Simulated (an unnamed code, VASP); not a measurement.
**Si: VASP beside the unnamed code**

```
Si
1.0
     3.90879    0.00000    0.00000
    -1.95439    3.38511    0.00000
     0.00000    0.00000    5.94879
Si
4
Cartesian
  0.0000 2.2567 0.3750
  1.9544 1.1284 3.3494
  0.0000 2.2567 2.5994
  1.9544 1.1284 5.5738
```

Alike in both runs: task single point; functional LDA; k mesh 12 × 12 × 6; occupations gaussian, width 0.03 eV; no spin polarisation.

|  | VASP | unnamed code |
| --- | --- | --- |
| version | VASP 6.6.1 | unnamed code |
| potentials or method | VASP PAW LDA potentials, release 64 (Si), cutoff 520 eV | scalar-relativistic, plane waves, PAW |
| valence electrons in the cell | 16 | 16 |

VASP gave:

- gap on the k mesh at the Fermi level (eV): none
- pressure (GPa): 1.2
- traceless stress, the component that is largest in VASP (GPa): 14.34
- rms of the force components (eV/Å): 0.683

Q: What did the unnamed code give for the same quantities?

A: gap on the k mesh at the Fermi level (eV): none; pressure (GPa): 1.1; traceless stress, the component that is largest in VASP (GPa): 14.31; rms of the force components (eV/Å): 0.683.

LDA's correlation is that of Perdew and Zunger in VASP and of Perdew and Wang (1992) in the unnamed code. Atom by atom the forces differ by 0.000 eV/Å (rms over components). A gap of «none» marks a metal or a gap that the smearing closes.

Run times:

|  | VASP | unnamed code |
| --- | --- | --- |
| wall time | not given | 3.6 s |
| run on | 1 core | 2 threads |
| processor | Intel Xeon 6975P-C | Arm Neoverse N1 |
| launch command | `mpirun -np 1 vasp_std > vasp.out` | `dft run input.yaml --threads 2 --pin off --max-ram 4096MiB --backend cpu --events-out ev --progress --plain --runs-dir out` |

Each run was timed once on a shared host, so it is rough. A run may also have computed things that aren't shown. The unnamed code was a development build.
